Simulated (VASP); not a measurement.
# AlN (F-43m) in VASP: single point with r2SCAN

Aim: the single point of AlN with r2SCAN.

Program: VASP 6.6.1. These are calculated values, not measurements. Logs are shortened: lines on timing, memory, paths and dates and some standing lists are left out, and cuts for length are marked.

### Step 1. The cell of the first run

Symmetry: F-43m, No. 216, cubic system. The conventional cell has a = 4.380 Å, b = 4.380 Å, c = 4.380 Å, α = 90.00°, β = 90.00°, γ = 90.00°. Al (site symmetry -43m) has 4 N at 1.90 Å within 2.5 Å. N (site symmetry -43m) has 4 Al at 1.90 Å within 2.5 Å.

### Step 2. Single point, r2SCAN

POSCAR

```
AlN
1.0
    0.0000000000      2.1900000000      2.1900000000
    2.1900000000      0.0000000000      2.1900000000
    2.1900000000      2.1900000000      0.0000000000
Al N
1 1
Direct
    0.0000000000      0.0000000000      0.0000000000
    0.2500000000      0.2500000000      0.2500000000
```

INCAR.step1

```
SYSTEM = AlN
PREC = Accurate
ENCUT = 660
ISMEAR = 0
SIGMA = 0.1
LREAL = .False.
LASPH = .True.
NELM = 120
NBANDS = 11
GGA = PE
ALGO = Normal
EDIFF = 1E-5
LWAVE = .True.
LCHARG = .False.
GGA_COMPAT = .False.
```

INCAR.step2

```
SYSTEM = AlN
PREC = Accurate
ENCUT = 660
EDIFF = 1E-6
ISMEAR = 0
SIGMA = 0.1
LREAL = .False.
LASPH = .True.
NELM = 120
ALGO = Normal
ISIF = 2
LWAVE = .False.
LCHARG = .False.
METAGGA = R2SCAN
LMIXTAU = .True.
NBANDS = 11
ISTART = 1
GGA_COMPAT = .False.
```

KPOINTS

```
Automatic mesh
0
Gamma
  8 8 8
  0 0 0
```

Potentials or basis: VASP PAW PBE potentials, release 64 (Al, N).

Command:

```
> cat potpaw_PBE.64/Al/POTCAR potpaw_PBE.64/N/POTCAR > POTCAR
> cp INCAR.step1 INCAR
> mpirun -np 1 vasp_std > vasp.out
> cp INCAR.step2 INCAR
> mpirun -np 1 vasp_std > vasp.out
```

OUTCAR:

```text
SYSTEM = AlN
   PREC = Accurate
   ENCUT = 660
   EDIFF = 1E-6
   ISMEAR = 0
   LREAL = .False.
   LASPH = .True.
   NELM = 120
   ISIF = 2
   METAGGA = R2SCAN
   ISTART = 1

 ion  position               nearest neighbor table
   1  0.000  0.000  0.000-   2 1.90   2 1.90   2 1.90   2 1.90
   2  0.250  0.250  0.250-   1 1.90   1 1.90   1 1.90   1 1.90

  LATTYP: Found a face centered cubic cell.
 ALAT       =     4.3800000000

  Lattice vectors:

 A1 = (   0.0000000000,   2.1900000000,   2.1900000000)
 A2 = (   2.1900000000,   0.0000000000,   2.1900000000)
 A3 = (   2.1900000000,   2.1900000000,   0.0000000000)

Analysis of symmetry for initial positions (statically):
=====================================================================
 Subroutine PRICEL returns:
 Original cell was already a primitive cell.

 Routine SETGRP: Setting up the symmetry group for a
 face centered cubic supercell.

 Subroutine GETGRP returns: Found 24 space group operations
 (whereof 24 operations were pure point group operations)
 out of a pool of 48 trial point group operations.

The static configuration has the point symmetry T_d .

Analysis of symmetry for dynamics (positions and initial velocities):
=====================================================================
 Subroutine PRICEL returns:
 Original cell was already a primitive cell.

 Routine SETGRP: Setting up the symmetry group for a
 face centered cubic supercell.

 Subroutine GETGRP returns: Found 24 space group operations
 (whereof 24 operations were pure point group operations)
 out of a pool of 48 trial point group operations.

The dynamic configuration has the point symmetry T_d .

 Subroutine INISYM returns: Found 24 space group operations
 (whereof 24 operations are pure point group operations),
 and found     1 'primitive' translations

----------------------------------------------------------------------------------------

                                     Primitive cell

  volume of cell :      21.0069

  direct lattice vectors                    reciprocal lattice vectors
     0.000000000  2.190000000  2.190000000    -0.228310502  0.228310502  0.228310502
     2.190000000  0.000000000  2.190000000     0.228310502 -0.228310502  0.228310502
     2.190000000  2.190000000  0.000000000     0.228310502  0.228310502 -0.228310502

  length of vectors
     3.097127702  3.097127702  3.097127702     0.395445390  0.395445390  0.395445390

  position of ions in fractional coordinates (direct lattice)
     0.000000000  0.000000000  0.000000000
     0.250000000  0.250000000  0.250000000

  ion indices of the primitive-cell ions
   primitive index   ion index
                 1           1
                 2           2

----------------------------------------------------------------------------------------

 KPOINTS: Automatic mesh

Automatic generation of k-mesh.
 Grid dimensions read from file:
 generate k-points for:    8    8    8

 Generating k-lattice:

  Cartesian coordinates                     Fractional coordinates (reciprocal lattice)
    -0.028538813  0.028538813  0.028538813     0.125000000  0.000000000  0.000000000
     0.028538813 -0.028538813  0.028538813     0.000000000  0.125000000  0.000000000
     0.028538813  0.028538813 -0.028538813     0.000000000  0.000000000  0.125000000

  Length of vectors
     0.049430674  0.049430674  0.049430674

  Shift w.r.t. Gamma in fractional coordinates (k-lattice)
     0.000000000  0.000000000  0.000000000

 Subroutine IBZKPT returns following result:
 ===========================================

 Found     29 irreducible k-points:

 Following reciprocal coordinates:
            Coordinates               Weight
  0.000000  0.000000  0.000000      1.000000
  0.125000  0.000000  0.000000      8.000000
  0.250000  0.000000  0.000000      8.000000
  0.375000  0.000000  0.000000      8.000000
  0.500000  0.000000  0.000000      4.000000
  0.125000  0.125000  0.000000      6.000000
[... 16 lines left out ...]
  0.500000  0.250000  0.125000     48.000000
 -0.375000  0.250000  0.125000     24.000000
 [... further k-points ...]
   k-points           NKPTS =     29   k-points in BZ     NKDIM =     29   number of bands    NBANDS=     11
   number of dos      NEDOS =    301   number of ions     NIONS =      2
   total plane-waves  NPLWV =  21952
   dimension x,y,z NGX =    28 NGY =   28 NGZ =   28
   dimension x,y,z NGXF=    56 NGYF=   56 NGZF=   56
   ions per type =               1   1
   NGX,Y,Z   is equivalent  to a cutoff of  15.03, 15.03, 15.03 a.u.
   NGXF,Y,Z  is equivalent  to a cutoff of  30.06, 30.06, 30.06 a.u.
 SYSTEM =  AlN
   PREC   = accura    normal or accurate (medium, high low for compatibility)
   ISTART =      1    job   : 0-new  1-cont  2-samecut
   ICHARG =      0    charge: 1-file 2-atom 10-const
   ISPIN  =      1    spin polarized calculation?
   LNONCOLLINEAR =      F non collinear calculations
   LSORBIT =      F    spin-orbit coupling
   LASPH  =      T    aspherical Exc in radial PAW
   ENCUT  =  660.0 eV  48.51 Ry    6.96 a.u.   6.49  6.49  6.49*2*pi/ulx,y,z
   NELM   =    120;   NELMIN=  2; NELMDL=  0     # of ELM steps
   EDIFF  = 0.1E-05   stopping-criterion for ELM
   LREAL  =      F    real-space projection
   EDIFFG = 0.1E-04   stopping-criterion for IOM
   NSW    =      0    number of steps for IOM
   IBRION =     -1    ionic relax: 0-MD 1-quasi-New 2-CG
   NFREE  =      0    steps in history (QN), initial steepest desc. (CG)
   ISIF   =      2    stress and relaxation
   ISYM   =      2    0-nonsym 1-usesym 2-fastsym
   POTIM  = 0.5000    time-step for ionic-motion
   TEBEG  =    0.0;   TEEND  =   0.0 temperature during run
   PSTRESS=    0.0 pullay stress
   NELECT =       8.0000    total number of electrons
   NUPDOWN=      -1.0000    fix difference up-down
   EMIN   =  10.00;   EMAX   =-10.00  energy-range for DOS
   EFERMI =   0.00;   METHOD = LEGACY
   ISMEAR =     0;   SIGMA  =   0.10  broadening in eV -4-tet -1-fermi 0-gaus
   EFERMI_NEDOS =   21; number of points for ismear=-14 and -15
   IALGO  =     38    algorithm
   IMIX   =      4    mixing-type and parameters
     AMIX     =   0.40;   BMIX     =  1.00
     AMIX_MAG =   1.60;   BMIX_MAG =  1.00
  volume/ion in A,a.u.               =      10.50        70.88
  Fermi-wavevector in a.u.,A,eV,Ry     =   1.186636  2.242416 19.158419  1.408104
  Thomas-Fermi vector in A             =   2.322804
   LORBIT       =      0    0 simple, 1 ext, 2 COOP (PROOUT), +10 PAW based schemes
   METAGGA = R2SCAN    functional components
   LHFCALC =     F    Hartree Fock is set to
   AEXX    =    0.0000 exact exchange contribution
   IVDW    =     0    specifies the selected vdW correction
   LEPSILON=     F    determine dielectric tensor
   LRPA    =     F    only Hartree local field effects (RPA)
 non-spin polarized calculation
 Gauss-broadening in eV      SIGMA  =   0.10
  energy-cutoff  :      660.00
  volume of cell :       21.01
 maximum number of plane-waves:       869
 NGX is ok and might be reduce to    28

 number of electron       7.9999999 magnetization

 Free energy of the ion-electron system (eV)
  ---------------------------------------------------
  ext. energy  EPLUGINS =         0.00000000
  ---------------------------------------------------
  free energy    TOTEN  =       -19.17785751 eV

  energy without entropy =      -19.17785751  energy(sigma->0) =      -19.17785751

 E-fermi :   6.0178     XC(G=0): -11.3812

 val. band max:        5.6166960079   @ k =   0.0000   0.0000   0.0000
 cond. band min:       9.5445655591   @ k =   0.5000   0.5000   0.0000
 fundamental gap:      3.9278695511
 Fermi energy:         6.0177781801

 k-point     1 :       0.0000    0.0000    0.0000
  band No.  band energies     occupation
      1     -10.0779      2.00000
      2       5.6167      2.00000
      3       5.6167      2.00000
      4       5.6167      2.00000
      5      10.4319      0.00000
      6      19.0535      0.00000
      7      19.0535      0.00000
      8      19.0535      0.00000
      9      24.0822      0.00000
     10      24.0822      0.00000
     11      25.7754      0.00000

 k-point     2 :       0.1250    0.0000    0.0000
  band No.  band energies     occupation
      1      -9.8526      2.00000
      2       4.4478      2.00000
      3       5.5378      2.00000
      4       5.5378      2.00000
      5      11.3805      0.00000
      6      18.4938      0.00000
      7      19.2311      0.00000
      8      19.2311      0.00000
      9      22.5785      0.00000
     10      22.5785      0.00000
     11      24.7116      0.00000

 k-point     3 :       0.2500    0.0000    0.0000
  band No.  band energies     occupation
      1      -9.2389      2.00000
      2       2.3463      2.00000
      3       5.3593      2.00000
      4       5.3593      2.00000
      5      12.7617      0.00000
      6      17.4892      0.00000
      7      18.7607      0.00000
      8      18.7607      0.00000
      9      22.7871      0.00000
     10      22.7871      0.00000
     11      23.9176      0.00000

 k-point     4 :       0.3750    0.0000    0.0000
  band No.  band energies     occupation
      1      -8.4766      2.00000
      2       0.5195      2.00000
      3       5.1957      2.00000
      4       5.1957      2.00000
      5      13.5355      0.00000
      6      16.6965      0.00000
      7      17.8621      0.00000
      8      17.8621      0.00000
      9      24.2925      0.00000
     10      24.9658      0.00000
     11      24.9658      0.00000

 k-point     5 :       0.5000    0.0000    0.0000
  band No.  band energies     occupation
      1      -8.0889      2.00000
      2      -0.2446      2.00000
      3       5.1319      2.00000
      4       5.1319      2.00000
      5      13.7494      0.00000
      6      16.3804      0.00000
      7      17.5075      0.00000
      8      17.5075      0.00000
      9      24.8244      0.00000
     10      26.9380      0.00000
     11      26.9380      0.00000
[... 211 lines left out ...]
 k-point    21 :       0.5000    0.5000    0.0000
  band No.  band energies     occupation
      1      -7.4674      2.00000
      2       0.6924      2.00000
      3       3.8194      2.00000
      4       3.8194      2.00000
      5       9.5446      0.00000
      6      15.0420      0.00000
      7      20.6985      0.00000
      8      22.4627      0.00000
      9      22.4627      0.00000
     10      30.2124      0.00000
     11      30.8748      0.00000

 k-point    22 :       0.3750    0.2500    0.1250
  band No.  band energies     occupation
      1      -8.7482      2.00000
      2       2.0374      2.00000
      3       4.1346      2.00000
      4       5.0124      2.00000
      5      13.1229      0.00000
      6      16.9443      0.00000
      7      17.3413      0.00000
      8      19.7740      0.00000
      9      21.2240      0.00000
     10      25.7905      0.00000
     11      28.3098      0.00000

 k-point    23 :       0.5000    0.2500    0.1250
  band No.  band energies     occupation
      1      -8.0948      2.00000
      2       0.9841      2.00000
      3       3.5428      2.00000
      4       4.6857      2.00000
      5      13.3698      0.00000
      6      16.0546      0.00000
      7      18.0598      0.00000
      8      19.3547      0.00000
      9      22.6720      0.00000
     10      26.4181      0.00000
     11      28.5393      0.00000

 k-point    24 :      -0.3750    0.2500    0.1250
  band No.  band energies     occupation
      1      -7.7764      2.00000
      2       0.4770      2.00000
      3       3.3884      2.00000
      4       4.4989      2.00000
      5      13.4292      0.00000
      6      15.6619      0.00000
      7      18.7236      0.00000
      8      19.1659      0.00000
      9      23.8515      0.00000
     10      25.4730      0.00000
     11      28.8868      0.00000

 [... further k-points ...]

------------------------ aborting loop because EDIFF is reached ----------------------------------------

  FORCE on cell =-STRESS in cart. coord.  units (eV):
  Direction    XX          YY          ZZ          XY          YZ          ZX
  --------------------------------------------------------------------------------------
  -------------------------------------------------------------------------------------
  Total       -0.2383671     -0.2383671     -0.2383671     -0.0000000      0.0000000     -0.0000000
  in kB      -18.1800247    -18.1800247    -18.1800247     -0.0000000      0.0000000     -0.0000000
  external PRESSURE =     -18.1800247 kB  Pullay stress =       0.0000000 kB

 VOLUME and BASIS-vectors are now :
 -----------------------------------------------------------------------------
  energy-cutoff  :      660.00
  volume of cell :       21.01
      direct lattice vectors                 reciprocal lattice vectors
     0.000000000  2.190000000  2.190000000    -0.228310502  0.228310502  0.228310502
     2.190000000  0.000000000  2.190000000     0.228310502 -0.228310502  0.228310502
     2.190000000  2.190000000  0.000000000     0.228310502  0.228310502 -0.228310502

 POSITION                                       TOTAL-FORCE (eV/Angst)
 -----------------------------------------------------------------------------------
      0.00000      0.00000      0.00000         0.000000      0.000000     -0.000000
      1.09500      1.09500      1.09500        -0.000000     -0.000000      0.000000
 -----------------------------------------------------------------------------------
    total drift:                                0.000000      0.000000      0.000000

  FREE ENERGIE OF THE ION-ELECTRON SYSTEM (eV)
  ---------------------------------------------------
  free  energy   TOTEN  =       -19.1778575119 eV

  energy  without entropy=      -19.1778575118  energy(sigma->0) =      -19.17785751
```

Wall time 27 s (1 thread of Intel Xeon (Emerald Rapids), shared host); peak memory 0.16 GiB.

What came out:

```
Free energy            : -19.1779 eV
Pressure               : -1.8 GPa
Band gap on the k mesh : 3.93 eV (least direct gap 4.82 eV)
```

Levels at points of the mesh, in eV from the valence-band top:
```tsv
k point	band 2	band 3	band 4	band 5	band 6	band 7
(0.00, 0.00, 0.00)	0.00	0.00	0.00	4.82	13.44	13.44
(0.50, 0.00, 0.00)	-5.86	-0.48	-0.48	8.13	10.76	11.89
(0.50, 0.50, 0.00)	-4.92	-1.80	-1.80	3.93	9.43	15.08
```

Caveat: the PAW data sets were made with another functional, which shifts forces and pressure a little. A k mesh can miss the band edges.
